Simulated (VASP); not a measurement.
# KGeS3 (Pm-3m) in VASP: single point with PBE0

Aim: the single point of KGeS3 with PBE0.

All numbers are computed with VASP 6.6.1; they aren't measurements. Logs are shortened: lines on timing, memory, paths and dates and some standing lists are left out, and cuts for length are marked.

### Step 1. The cell of the first run

Symmetry: Pm-3m, No. 221, cubic system. The conventional cell has a = 5.130 Å, b = 5.130 Å, c = 5.130 Å, α = 90.00°, β = 90.00°, γ = 90.00°. Within 3.4 Å of Ge (site symmetry m-3m) lie 6 S at 2.57 Å. Within 4.8 Å of K (site symmetry m-3m) lie 12 S at 3.63 Å and 8 Ge at 4.44 Å. Within 3.4 Å of S (site symmetry 4/mmm) lie 2 Ge at 2.57 Å.

### Step 2. Single point, PBE0

Contents of POSCAR:

```
KGeS3
1.0
    5.1300140000      0.0000000000      0.0000000000
    0.0000000000      5.1300140000      0.0000000000
    0.0000000000      0.0000000000      5.1300140000
Ge K S
1 1 3
Direct
    0.0000000000      0.0000000000      0.0000000000
    0.5000000000      0.5000000000      0.5000000000
    0.5000000000      0.0000000000      0.0000000000
    0.0000000000      0.5000000000      0.0000000000
    0.0000000000      0.0000000000      0.5000000000
```

Contents of INCAR.step1:

```
SYSTEM = KGeS3
PREC = Accurate ; ENCUT = 410
EDIFF = 1E-5 ; ISMEAR = -1
SIGMA = 0.1 ; LREAL = .False.
LASPH = .True. ; NELM = 120
ALGO = Normal ; ISIF = 2
LWAVE = .True. ; GGA = PE
NBANDS = 28 ; GGA_COMPAT = .False.
```

Contents of INCAR.step2:

```
SYSTEM = KGeS3
PREC = Accurate ; ENCUT = 410
EDIFF = 1E-6 ; ISMEAR = -1
SIGMA = 0.1 ; LREAL = .False.
LASPH = .True. ; NELM = 120
ALGO = Normal ; ISIF = 2
LWAVE = .False. ; LCHARG = .True.
GGA = PE ; LHFCALC = .True.
AEXX = 0.25 ; PRECFOCK = Normal
LELF = .True. ; LVHAR = .True.
ISTART = 1 ; NBANDS = 28
GGA_COMPAT = .False.
```

Contents of KPOINTS:

```
regular mesh
0
Gamma
  2 2 2
  0 0 0
```

Potentials or basis: VASP PAW PBE potentials, release 64 (Ge_d, K_sv, S).

Run with:

```console
$ cat potpaw_PBE.64/Ge_d/POTCAR potpaw_PBE.64/K_sv/POTCAR potpaw_PBE.64/S/POTCAR > POTCAR
$ cp INCAR.step1 INCAR
$ mpirun -np 1 vasp_std > vasp.out
$ cp INCAR.step2 INCAR
$ mpirun -np 1 vasp_std > vasp.out
```

OUTCAR:

```text
SYSTEM = KGeS3
   PREC = Accurate
   ENCUT = 410
   EDIFF = 1E-6
   ISMEAR = -1
   LREAL = .False.
   LASPH = .True.
   NELM = 120
   ISIF = 2
   GGA = PE
   LHFCALC = .True.
   AEXX = 0.25
   PRECFOCK = Normal
   ISTART = 1

 ion  position               nearest neighbor table
   1  0.000  0.000  0.000-   3 2.57   4 2.57   5 2.57   5 2.57   4 2.57   3 2.57
   2  0.500  0.500  0.500-
   3  0.500  0.000  0.000-   1 2.57   1 2.57
   4  0.000  0.500  0.000-   1 2.57   1 2.57
   5  0.000  0.000  0.500-   1 2.57   1 2.57

  LATTYP: Found a simple cubic cell.
 ALAT       =     5.1300140000

  Lattice vectors:

 A1 = (   5.1300140000,   0.0000000000,   0.0000000000)
 A2 = (   0.0000000000,   5.1300140000,   0.0000000000)
 A3 = (   0.0000000000,   0.0000000000,   5.1300140000)

Analysis of symmetry for initial positions (statically):
=====================================================================
 Subroutine PRICEL returns:
 Original cell was already a primitive cell.

 Routine SETGRP: Setting up the symmetry group for a
 simple cubic supercell.

 Subroutine GETGRP returns: Found 48 space group operations
 (whereof 48 operations were pure point group operations)
 out of a pool of 48 trial point group operations.

The static configuration has the point symmetry O_h .

Analysis of symmetry for dynamics (positions and initial velocities):
=====================================================================
 Subroutine PRICEL returns:
 Original cell was already a primitive cell.

 Routine SETGRP: Setting up the symmetry group for a
 simple cubic supercell.

 Subroutine GETGRP returns: Found 48 space group operations
 (whereof 48 operations were pure point group operations)
 out of a pool of 48 trial point group operations.

The dynamic configuration has the point symmetry O_h .

 Subroutine INISYM returns: Found 48 space group operations
 (whereof 48 operations are pure point group operations),
 and found     1 'primitive' translations

----------------------------------------------------------------------------------------

                                     Primitive cell

  volume of cell :     135.0068

  direct lattice vectors                    reciprocal lattice vectors
     5.130014000  0.000000000  0.000000000     0.194931242  0.000000000  0.000000000
     0.000000000  5.130014000  0.000000000     0.000000000  0.194931242  0.000000000
     0.000000000  0.000000000  5.130014000     0.000000000  0.000000000  0.194931242

  length of vectors
     5.130014000  5.130014000  5.130014000     0.194931242  0.194931242  0.194931242

  position of ions in fractional coordinates (direct lattice)
     0.000000000  0.000000000  0.000000000
     0.500000000  0.500000000  0.500000000
     0.500000000  0.000000000  0.000000000
     0.000000000  0.500000000  0.000000000
     0.000000000  0.000000000  0.500000000

  ion indices of the primitive-cell ions
   primitive index   ion index
                 1           1
                 2           2
                 3           3
                 4           4
                 5           5

----------------------------------------------------------------------------------------

 KPOINTS: regular mesh

Automatic generation of k-mesh.
 Grid dimensions read from file:
 generate k-points for:    2    2    2

 Generating k-lattice:

  Cartesian coordinates                     Fractional coordinates (reciprocal lattice)
     0.097465621  0.000000000  0.000000000     0.500000000  0.000000000  0.000000000
     0.000000000  0.097465621  0.000000000     0.000000000  0.500000000  0.000000000
     0.000000000  0.000000000  0.097465621     0.000000000  0.000000000  0.500000000

  Length of vectors
     0.097465621  0.097465621  0.097465621

  Shift w.r.t. Gamma in fractional coordinates (k-lattice)
     0.000000000  0.000000000  0.000000000

 Subroutine IBZKPT returns following result:
 ===========================================

 Found      4 irreducible k-points:

 Following reciprocal coordinates:
            Coordinates               Weight
  0.000000  0.000000  0.000000      1.000000
  0.500000  0.000000  0.000000      3.000000
  0.500000  0.500000  0.000000      3.000000
  0.500000  0.500000  0.500000      1.000000
   k-points           NKPTS =      4   k-points in BZ     NKDIM =      8   number of bands    NBANDS=     28
   number of dos      NEDOS =    301   number of ions     NIONS =      5
   total plane-waves  NPLWV =  46656
   dimension x,y,z NGX =    36 NGY =   36 NGZ =   36
   dimension x,y,z NGXF=    72 NGYF=   72 NGZF=   72
   ions per type =               1   1   3
   NGX,Y,Z   is equivalent  to a cutoff of  11.67, 11.67, 11.67 a.u.
   NGXF,Y,Z  is equivalent  to a cutoff of  23.33, 23.33, 23.33 a.u.
 SYSTEM =  KGeS3
   PREC   = accura    normal or accurate (medium, high low for compatibility)
   ISTART =      1    job   : 0-new  1-cont  2-samecut
   ICHARG =      0    charge: 1-file 2-atom 10-const
   ISPIN  =      1    spin polarized calculation?
   LNONCOLLINEAR =      F non collinear calculations
   LSORBIT =      F    spin-orbit coupling
   LASPH  =      T    aspherical Exc in radial PAW
   ENCUT  =  410.0 eV  30.13 Ry    5.49 a.u.   8.47  8.47  8.47*2*pi/ulx,y,z
   NELM   =    120;   NELMIN=  2; NELMDL=  0     # of ELM steps
   EDIFF  = 0.1E-05   stopping-criterion for ELM
   LREAL  =      F    real-space projection
   EDIFFG = 0.1E-04   stopping-criterion for IOM
   NSW    =      0    number of steps for IOM
   IBRION =     -1    ionic relax: 0-MD 1-quasi-New 2-CG
   NFREE  =      0    steps in history (QN), initial steepest desc. (CG)
   ISIF   =      2    stress and relaxation
   ISYM   =      3    0-nonsym 1-usesym 2-fastsym
   POTIM  = 0.5000    time-step for ionic-motion
   TEBEG  =    0.0;   TEEND  =   0.0 temperature during run
   PSTRESS=    0.0 pullay stress
   NELECT =      41.0000    total number of electrons
   NUPDOWN=      -1.0000    fix difference up-down
   EMIN   =  10.00;   EMAX   =-10.00  energy-range for DOS
   EFERMI =   0.00;   METHOD = LEGACY
   ISMEAR =    -1;   SIGMA  =   0.10  broadening in eV -4-tet -1-fermi 0-gaus
   EFERMI_NEDOS =   21; number of points for ismear=-14 and -15
   IALGO  =     38    algorithm
   IMIX   =      1    mixing-type and parameters
     AMIX     =   0.40;   BMIX     =  1.00
     AMIX_MAG =   1.60;   BMIX_MAG =  1.00
  volume/ion in A,a.u.               =      27.00       182.21
  Fermi-wavevector in a.u.,A,eV,Ry     =   1.100401  2.079456 16.475049  1.210882
  Thomas-Fermi vector in A             =   2.236811
   LORBIT       =      0    0 simple, 1 ext, 2 COOP (PROOUT), +10 PAW based schemes
   GGA     = PE    functional components
   LHFCALC =     T    Hartree Fock is set to
   PRECFOCK=normal    Normal, Fast or Accurate (Low or Medium for compatibility)
   ENCUT4O =  -1.0   cutoff for four orbital integrals eV
   NKREDX  =     1    reduce k-point grid by
   NKREDY  =     1    reduce k-point grid by
   NKREDZ  =     1    reduce k-point grid by
   AEXX    =    0.2500 exact exchange contribution
   HFSCREEN=    0.0000 screening length (either q_TF or 0.3 A-1)
   HFSCREENC=   0.0000 screening length for correlation (either q_TF or 0.3 A-1)
   ENCUTFOCK=  -1.0 apply spherical cutoff to Coloumb kernel
   IVDW    =     0    specifies the selected vdW correction
   LEPSILON=     F    determine dielectric tensor
   LRPA    =     F    only Hartree local field effects (RPA)
 non-spin polarized calculation
  energy-cutoff  :      410.00
  volume of cell :      135.01
 maximum number of plane-waves:      2560
 NGX is ok and might be reduce to    36

 number of electron      40.9999973 magnetization

 Free energy of the ion-electron system (eV)
  ---------------------------------------------------
  ext. energy  EPLUGINS =         0.00000000
  ---------------------------------------------------
  free energy    TOTEN  =       -24.57301118 eV

  energy without entropy =      -24.51529456  energy(sigma->0) =      -24.54415287

 E-fermi :   1.4689     XC(G=0):  -6.7412

 val. band max:       -0.0038560399   @ k =   0.0000   0.0000   0.0000
 cond. band min:       1.5553692199   @ k =   0.5000   0.5000   0.0000
 fundamental gap:      1.5592252598
 Fermi energy:         1.4689421791

 k-point     1 :       0.0000    0.0000    0.0000
  band No.  band energies     occupation
      1     -30.8908      2.00000
      2     -28.4253      2.00000
      3     -28.4253      2.00000
      4     -28.3945      2.00000
      5     -28.3945      2.00000
      6     -28.3945      2.00000
      7     -13.9876      2.00000
      8     -13.0147      2.00000
      9     -13.0147      2.00000
     10     -13.0147      2.00000
     11     -11.6132      2.00000
     12     -11.6132      2.00000
     13      -4.8579      2.00000
     14      -4.4277      2.00000
     15      -4.4277      2.00000
     16      -4.4277      2.00000
     17      -0.2356      2.00000
     18      -0.2356      2.00000
     19      -0.2356      2.00000
     20      -0.0039      2.00000
     21      -0.0039      2.00000
     22      -0.0039      2.00000
     23       6.5913      0.00000
     24       8.0045      0.00000
     25       8.0045      0.00000
     26       8.0045      0.00000
     27       8.0240      0.00000
     28       8.0240      0.00000

 k-point     2 :       0.5000    0.0000    0.0000
  band No.  band energies     occupation
      1     -30.8903      2.00000
      2     -28.4256      2.00000
      3     -28.4247      2.00000
      4     -28.3947      2.00000
      5     -28.3947      2.00000
      6     -28.3945      2.00000
      7     -13.6456      2.00000
      8     -13.0101      2.00000
      9     -13.0101      2.00000
     10     -12.8480      2.00000
     11     -12.3383      2.00000
     12     -11.6036      2.00000
     13      -6.6440      2.00000
     14      -4.2117      2.00000
     15      -4.2117      2.00000
     16      -1.5294      2.00000
     17      -0.8134      2.00000
     18      -0.8134      2.00000
     19      -0.5485      2.00000
     20      -0.1488      2.00000
     21      -0.1488      2.00000
     22       2.1847      0.00156
     23       5.0015      0.00000
     24       8.5255      0.00000
     25       8.7969      0.00000
     26       9.1154      0.00000
     27       9.8677      0.00000
     28       9.8871      0.00000

 k-point     3 :       0.5000    0.5000    0.0000
  band No.  band energies     occupation
      1     -30.8899      2.00000
      2     -28.4251      2.00000
      3     -28.4243      2.00000
      4     -28.3947      2.00000
      5     -28.3947      2.00000
      6     -28.3947      2.00000
      7     -13.1094      2.00000
      8     -13.1094      2.00000
      9     -13.0063      2.00000
     10     -12.8298      2.00000
     11     -12.2166      2.00000
     12     -12.2166      2.00000
     13      -8.0995      2.00000
     14      -3.9354      2.00000
     15      -2.4233      2.00000
     16      -0.9745      2.00000
     17      -0.9745      2.00000
     18      -0.8584      2.00000
     19      -0.8584      2.00000
     20      -0.5242      2.00000
     21       1.5554      0.59290
     22       3.6913      0.00000
     23       4.6089      0.00000
     24       4.6089      0.00000
     25       9.3378      0.00000
     26       9.4250      0.00000
     27       9.9743      0.00000
     28      10.4710      0.00000

 k-point     4 :       0.5000    0.5000    0.5000
  band No.  band energies     occupation
      1     -30.8894      2.00000
      2     -28.4243      2.00000
      3     -28.4243      2.00000
      4     -28.3947      2.00000
      5     -28.3947      2.00000
      6     -28.3947      2.00000
      7     -13.0307      2.00000
      8     -13.0307      2.00000
      9     -13.0307      2.00000
     10     -12.2957      2.00000
     11     -12.2957      2.00000
     12     -12.2957      2.00000
     13      -9.9371      2.00000
     14      -2.2219      2.00000
     15      -2.2219      2.00000
     16      -2.2219      2.00000
     17      -0.5275      2.00000
     18      -0.5275      2.00000
     19       1.7974      0.07222
     20       1.7974      0.07222
     21       1.7974      0.07221
     22       3.9382      0.00000
     23       3.9382      0.00000
     24       3.9382      0.00000
     25       5.2484      0.00000
     26       7.2187      0.00000
     27       9.6025      0.00000
     28       9.6025      0.00000

------------------------ aborting loop because EDIFF is reached ----------------------------------------

  FORCE on cell =-STRESS in cart. coord.  units (eV):
  Direction    XX          YY          ZZ          XY          YZ          ZX
  --------------------------------------------------------------------------------------
  -------------------------------------------------------------------------------------
  Total       -7.0553694     -7.0553694     -7.0553694      0.0000000     -0.0000000      0.0000000
  in kB      -83.7287652    -83.7287652    -83.7287652      0.0000000     -0.0000000      0.0000000
  external PRESSURE =     -83.7287652 kB  Pullay stress =       0.0000000 kB

 VOLUME and BASIS-vectors are now :
 -----------------------------------------------------------------------------
  energy-cutoff  :      410.00
  volume of cell :      135.01
      direct lattice vectors                 reciprocal lattice vectors
     5.130014000  0.000000000  0.000000000     0.194931242  0.000000000  0.000000000
     0.000000000  5.130014000  0.000000000     0.000000000  0.194931242  0.000000000
     0.000000000  0.000000000  5.130014000     0.000000000  0.000000000  0.194931242

 POSITION                                       TOTAL-FORCE (eV/Angst)
 -----------------------------------------------------------------------------------
      0.00000      0.00000      0.00000         0.000000      0.000000      0.000000
      2.56501      2.56501      2.56501         0.000000      0.000000      0.000000
      2.56501      0.00000      0.00000         0.000000      0.000000      0.000000
      0.00000      2.56501      0.00000         0.000000      0.000000      0.000000
      0.00000      0.00000      2.56501         0.000000      0.000000      0.000000
 -----------------------------------------------------------------------------------
    total drift:                               -0.000003     -0.000004     -0.000003

  FREE ENERGIE OF THE ION-ELECTRON SYSTEM (eV)
  ---------------------------------------------------
  free  energy   TOTEN  =       -24.5730111816 eV

  energy  without entropy=      -24.5152945646  energy(sigma->0) =      -24.54415287
```

Run time: 4.5 min. Hardware: 1 thread of Intel Xeon Platinum 8375C at 2.90GHz (Ice Lake), shared host; peak memory 0.22 GiB.

Results:

* Free energy: -24.5730 eV
* Pressure: -8.4 GPa
* Band gap on the k mesh: zero (an odd number of electrons rules out a gap without spin polarisation)

Caveat: the k points lie up to 0.61 Å⁻¹ apart, too coarse for converged energies and pressures of a metal; the PAW data sets were made with another functional, which shifts forces and pressure a little; an odd number of electrons without spin polarisation forces a metal; a magnetic or distorted state may lie lower.

The gap in the log of VASP goes by the Fermi energy; the results here count the filled bands.